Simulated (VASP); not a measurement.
# CsI (Pm-3m) in VASP: settings compared

CsI is run at these levels: RPBE+D3(BJ), revPBE+D4, PBE exchange alone, PBEsol; tasks: single point.

All numbers are computed with VASP 6.6.1; they aren't measurements. Logs are shortened: lines on timing, memory, paths and dates and some standing lists are left out, and cuts for length are marked.

## (1) The cell of the first run

It takes space group Pm-3m (No. 221, cubic). Conventional cell: a = 4.597 Å, b = 4.597 Å, c = 4.597 Å, α = 90.00°, β = 90.00°, γ = 90.00°. Cs (site symmetry m-3m) has 8 I at 3.98 Å and 6 Cs at 4.60 Å within 5.2 Å. Within 5.2 Å of I (site symmetry m-3m) lie 8 Cs at 3.98 Å and 6 I at 4.60 Å.

## (2) Single point, RPBE+D3(BJ)

INCAR

```
  ALGO = Normal
  EDIFF = 1E-6
  ENCUT = 500
  GGA = RP
  GGA_COMPAT = F
  ISIF = 2
  ISMEAR = -1
  IVDW = 12
  LASPH = T
  LCHARG = F
  LREAL = F
  LWAVE = F
  NBANDS = 15
  NELM = 120
  PREC = Accurate
  SIGMA = 0.05
```

KPOINTS

```
k-points
0
Gamma
  6 6 6
```

POSCAR

```
CsI
1.0
    4.5969439277      0.0000000000      0.0000000000
    0.0000000000      4.5969439277      0.0000000000
    0.0000000000      0.0000000000      4.5969439277
Cs I
1 1
Direct
    0.0000000000      0.0000000000      0.0000000000
    0.5000000000      0.5000000000      0.5000000000
```

Potentials or basis: VASP PAW PBE potentials, release 64 (Cs_sv, I).

Run with:

```sh
cat potpaw_PBE.64/Cs_sv/POTCAR potpaw_PBE.64/I/POTCAR > POTCAR
mpirun -np 1 vasp_std > vasp.out
```

OUTCAR:

```text
EDIFF = 1E-6
   ENCUT = 500
   GGA = RP
   ISIF = 2
   ISMEAR = -1
   IVDW = 12
   LASPH = T
   LREAL = F
   NELM = 120
   PREC = Accurate
 IVDW          = 12

 ion  position               nearest neighbor table
   1  0.000  0.000  0.000-
   2  0.500  0.500  0.500-

  LATTYP: Found a simple cubic cell.
 ALAT       =     4.5969439277

  Lattice vectors:

 A1 = (   4.5969439277,   0.0000000000,   0.0000000000)
 A2 = (   0.0000000000,   4.5969439277,   0.0000000000)
 A3 = (   0.0000000000,   0.0000000000,   4.5969439277)

Analysis of symmetry for initial positions (statically):
=====================================================================
 Subroutine PRICEL returns:
 Original cell was already a primitive cell.

 Routine SETGRP: Setting up the symmetry group for a
 simple cubic supercell.

 Subroutine GETGRP returns: Found 48 space group operations
 (whereof 48 operations were pure point group operations)
 out of a pool of 48 trial point group operations.

The static configuration has the point symmetry O_h .

Analysis of symmetry for dynamics (positions and initial velocities):
=====================================================================
 Subroutine PRICEL returns:
 Original cell was already a primitive cell.

 Routine SETGRP: Setting up the symmetry group for a
 simple cubic supercell.

 Subroutine GETGRP returns: Found 48 space group operations
 (whereof 48 operations were pure point group operations)
 out of a pool of 48 trial point group operations.

The dynamic configuration has the point symmetry O_h .

 Subroutine INISYM returns: Found 48 space group operations
 (whereof 48 operations are pure point group operations),
 and found     1 'primitive' translations

----------------------------------------------------------------------------------------

                                     Primitive cell

  volume of cell :      97.1421

  direct lattice vectors                    reciprocal lattice vectors
     4.596943928  0.000000000  0.000000000     0.217535827  0.000000000  0.000000000
     0.000000000  4.596943928  0.000000000     0.000000000  0.217535827  0.000000000
     0.000000000  0.000000000  4.596943928     0.000000000  0.000000000  0.217535827

  length of vectors
     4.596943928  4.596943928  4.596943928     0.217535827  0.217535827  0.217535827

  position of ions in fractional coordinates (direct lattice)
     0.000000000  0.000000000  0.000000000
     0.500000000  0.500000000  0.500000000

  ion indices of the primitive-cell ions
   primitive index   ion index
                 1           1
                 2           2

----------------------------------------------------------------------------------------

 KPOINTS: k-points

Automatic generation of k-mesh.
 Grid dimensions read from file:
 generate k-points for:    6    6    6

 Generating k-lattice:

  Cartesian coordinates                     Fractional coordinates (reciprocal lattice)
     0.036255971  0.000000000  0.000000000     0.166666667  0.000000000  0.000000000
     0.000000000  0.036255971  0.000000000     0.000000000  0.166666667  0.000000000
     0.000000000  0.000000000  0.036255971     0.000000000  0.000000000  0.166666667

  Length of vectors
     0.036255971  0.036255971  0.036255971

  Shift w.r.t. Gamma in fractional coordinates (k-lattice)
     0.000000000  0.000000000  0.000000000

 Subroutine IBZKPT returns following result:
 ===========================================

 Found     20 irreducible k-points:

 Following reciprocal coordinates:
            Coordinates               Weight
  0.000000  0.000000  0.000000      1.000000
  0.166667  0.000000  0.000000      6.000000
  0.333333  0.000000  0.000000      6.000000
  0.500000  0.000000  0.000000      3.000000
  0.166667  0.166667  0.000000     12.000000
  0.333333  0.166667  0.000000     24.000000
[... 12 lines left out ...]
  0.500000  0.500000  0.333333      6.000000
  0.500000  0.500000  0.500000      1.000000
   k-points           NKPTS =     20   k-points in BZ     NKDIM =     20   number of bands    NBANDS=     15
   number of dos      NEDOS =    301   number of ions     NIONS =      2
   total plane-waves  NPLWV =  46656
   dimension x,y,z NGX =    36 NGY =   36 NGZ =   36
   dimension x,y,z NGXF=    72 NGYF=   72 NGZF=   72
   ions per type =               1   1
   NGX,Y,Z   is equivalent  to a cutoff of  13.02, 13.02, 13.02 a.u.
   NGXF,Y,Z  is equivalent  to a cutoff of  26.04, 26.04, 26.04 a.u.
 SYSTEM =  unknown system
   PREC   = accura    normal or accurate (medium, high low for compatibility)
   ISTART =      0    job   : 0-new  1-cont  2-samecut
   ICHARG =      2    charge: 1-file 2-atom 10-const
   ISPIN  =      1    spin polarized calculation?
   LNONCOLLINEAR =      F non collinear calculations
   LSORBIT =      F    spin-orbit coupling
   LASPH  =      T    aspherical Exc in radial PAW
   ENCUT  =  500.0 eV  36.75 Ry    6.06 a.u.   8.38  8.38  8.38*2*pi/ulx,y,z
   NELM   =    120;   NELMIN=  2; NELMDL= -5     # of ELM steps
   EDIFF  = 0.1E-05   stopping-criterion for ELM
   LREAL  =      F    real-space projection
   EDIFFG = 0.1E-04   stopping-criterion for IOM
   NSW    =      0    number of steps for IOM
   IBRION =     -1    ionic relax: 0-MD 1-quasi-New 2-CG
   NFREE  =      0    steps in history (QN), initial steepest desc. (CG)
   ISIF   =      2    stress and relaxation
   ISYM   =      2    0-nonsym 1-usesym 2-fastsym
   POTIM  = 0.5000    time-step for ionic-motion
   TEBEG  =    0.0;   TEEND  =   0.0 temperature during run
   PSTRESS=    0.0 pullay stress
   NELECT =      16.0000    total number of electrons
   NUPDOWN=      -1.0000    fix difference up-down
   EMIN   =  10.00;   EMAX   =-10.00  energy-range for DOS
   EFERMI =   0.00;   METHOD = LEGACY
   ISMEAR =    -1;   SIGMA  =   0.05  broadening in eV -4-tet -1-fermi 0-gaus
   EFERMI_NEDOS =   21; number of points for ismear=-14 and -15
   IALGO  =     38    algorithm
   IMIX   =      4    mixing-type and parameters
     AMIX     =   0.40;   BMIX     =  1.00
     AMIX_MAG =   1.60;   BMIX_MAG =  1.00
  volume/ion in A,a.u.               =      48.57       327.77
  Fermi-wavevector in a.u.,A,eV,Ry     =   0.897385  1.695812 10.956777  0.805300
  Thomas-Fermi vector in A             =   2.019963
   LORBIT       =      0    0 simple, 1 ext, 2 COOP (PROOUT), +10 PAW based schemes
   GGA     = RP    functional components
   LHFCALC =     F    Hartree Fock is set to
   AEXX    =    0.0000 exact exchange contribution
   IVDW    =    12    specifies the selected vdW correction
   LEPSILON=     F    determine dielectric tensor
   LRPA    =     F    only Hartree local field effects (RPA)
 non-spin polarized calculation
  energy-cutoff  :      500.00
  volume of cell :       97.14
 maximum number of plane-waves:      2517
 NGX is ok and might be reduce to    36
   NGX = 17   NGY = 17   NGZ = 17

 number of electron      16.0000003 magnetization

 Free energy of the ion-electron system (eV)
  ---------------------------------------------------
  ext. energy  EPLUGINS =         0.00000000
  ---------------------------------------------------
  free energy    TOTEN  =        -4.99377277 eV

  energy without entropy =       -4.99377277  energy(sigma->0) =       -4.99377277

 E-fermi :   1.9658     XC(G=0):  -7.4122

 val. band max:        0.8183908152   @ k =   0.5000   0.5000   0.0000
 cond. band min:       4.9141477029   @ k =   0.0000   0.0000   0.0000
 fundamental gap:      4.0957568877
 Fermi energy:         1.9658454928

 k-point     1 :       0.0000    0.0000    0.0000
  band No.  band energies     occupation
      1     -19.6385      2.00000
      2      -9.7638      2.00000
      3      -6.3550      2.00000
      4      -6.3550      2.00000
      5      -6.3550      2.00000
      6       0.7294      2.00000
      7       0.7294      2.00000
      8       0.7294      2.00000
      9       4.9141      0.00000
     10       5.2201      0.00000
     11       5.2201      0.00000
     12       8.5899      0.00000
     13       8.5899      0.00000
     14       8.5899      0.00000
     15      11.0166      0.00000

 k-point     2 :       0.1667    0.0000    0.0000
  band No.  band energies     occupation
      1     -19.6330      2.00000
      2      -9.7655      2.00000
      3      -6.3898      2.00000
      4      -6.3413      2.00000
      5      -6.3413      2.00000
      6       0.3005      2.00000
      7       0.6967      2.00000
      8       0.6967      2.00000
      9       5.3830      0.00000
     10       5.4593      0.00000
     11       5.8006      0.00000
     12       8.5271      0.00000
     13       8.5271      0.00000
     14       8.7108      0.00000
     15       9.9236      0.00000

 k-point     3 :       0.3333    0.0000    0.0000
  band No.  band energies     occupation
      1     -19.6222      2.00000
      2      -9.7711      2.00000
      3      -6.4494      2.00000
      4      -6.3135      2.00000
      5      -6.3135      2.00000
      6      -0.3608      2.00000
      7       0.6293      2.00000
      8       0.6293      2.00000
      9       5.8307      0.00000
     10       6.5967      0.00000
     11       7.0419      0.00000
     12       8.5234      0.00000
     13       8.5711      0.00000
     14       8.5711      0.00000
     15       9.0101      0.00000
[... 271 lines left out ...]
 k-point    19 :       0.5000    0.5000    0.3333
  band No.  band energies     occupation
      1     -19.5832      2.00000
      2      -9.5324      2.00000
      3      -6.6050      2.00000
      4      -6.6050      2.00000
      5      -6.5046      2.00000
      6      -0.3067      2.00000
      7      -0.3067      2.00000
      8      -0.1524      2.00000
      9       7.0643      0.00000
     10       7.5987      0.00000
     11       7.5987      0.00000
     12       7.9698      0.00000
     13       9.4251      0.00000
     14       9.4251      0.00000
     15      10.4670      0.00000

 k-point    20 :       0.5000    0.5000    0.5000
  band No.  band energies     occupation
      1     -19.5785      2.00000
      2      -9.5075      2.00000
      3      -6.5801      2.00000
      4      -6.5801      2.00000
      5      -6.5801      2.00000
      6      -0.4030      2.00000
      7      -0.4030      2.00000
      8      -0.4030      2.00000
      9       8.1248      0.00000
     10       8.1248      0.00000
     11       8.1248      0.00000
     12       8.6835      0.00000
     13       8.6835      0.00000
     14       8.6835      0.00000
     15      10.4965      0.00000

------------------------ aborting loop because EDIFF is reached ----------------------------------------

 Edisp (eV)   -2.40618

 E8    (eV) :    -1.7304

  FORCE on cell =-STRESS in cart. coord.  units (eV):
  Direction    XX          YY          ZZ          XY          YZ          ZX
  --------------------------------------------------------------------------------------
  -------------------------------------------------------------------------------------
  Total      -3.62756    -3.62756    -3.62756     0.00000     0.00000    -0.00000
  in kB     -59.82980   -59.82980   -59.82980     0.00000     0.00000    -0.00000
  external pressure =      -59.83 kB  Pullay stress =        0.00 kB

 VOLUME and BASIS-vectors are now :
 -----------------------------------------------------------------------------
  energy-cutoff  :      500.00
  volume of cell :       97.14
      direct lattice vectors                 reciprocal lattice vectors
     4.596943928  0.000000000  0.000000000     0.217535827  0.000000000  0.000000000
     0.000000000  4.596943928  0.000000000     0.000000000  0.217535827  0.000000000
     0.000000000  0.000000000  4.596943928     0.000000000  0.000000000  0.217535827

 POSITION                                       TOTAL-FORCE (eV/Angst)
 -----------------------------------------------------------------------------------
      0.00000      0.00000      0.00000         0.000000      0.000000      0.000000
      2.29847      2.29847      2.29847         0.000000      0.000000      0.000000
 -----------------------------------------------------------------------------------
    total drift:                               -0.000000      0.000000      0.000000

  FREE ENERGIE OF THE ION-ELECTRON SYSTEM (eV)
  ---------------------------------------------------
  free  energy   TOTEN  =        -7.3999498405 eV

  energy  without entropy=       -7.3999498405  energy(sigma->0) =       -7.39994984
```

Run time: 12 s. Hardware: 1 thread of Intel Xeon 6975P-C (Granite Rapids), shared host; peak memory 0.22 GiB.

Results:

```
Free energy                : -7.3999 eV
Pressure                   : -6.0 GPa
Band gap on the k mesh     : 4.10 eV, indirect (least direct gap 4.18 eV)
Dispersion energy per atom : -1.203 eV
```

Levels at points of the mesh, in eV from the valence-band top:
```tsv
k point	band 4	band 5	band 6	band 7	band 8	band 9	band 10	band 11	band 12	band 13
(0.00, 0.00, 0.00)	-7.17	-7.17	-0.09	-0.09	-0.09	4.10	4.40	4.40	7.77	7.77
(0.50, 0.00, 0.00)	-7.12	-7.12	-1.46	-0.22	-0.22	5.40	6.63	6.83	6.98	7.93
(0.50, 0.50, 0.00)	-7.50	-7.08	-0.83	-0.83	0.00	4.46	5.08	6.20	6.20	9.50
(0.50, 0.50, 0.50)	-7.40	-7.40	-1.22	-1.22	-1.22	7.31	7.31	7.31	7.87	7.87
```

Caveat: the PAW data sets were made with another functional, which shifts forces and pressure a little; spin-orbit coupling is left out, which moves the levels of the heavy elements. A k mesh can miss the band edges.

(Continued in part 2 of 3.)
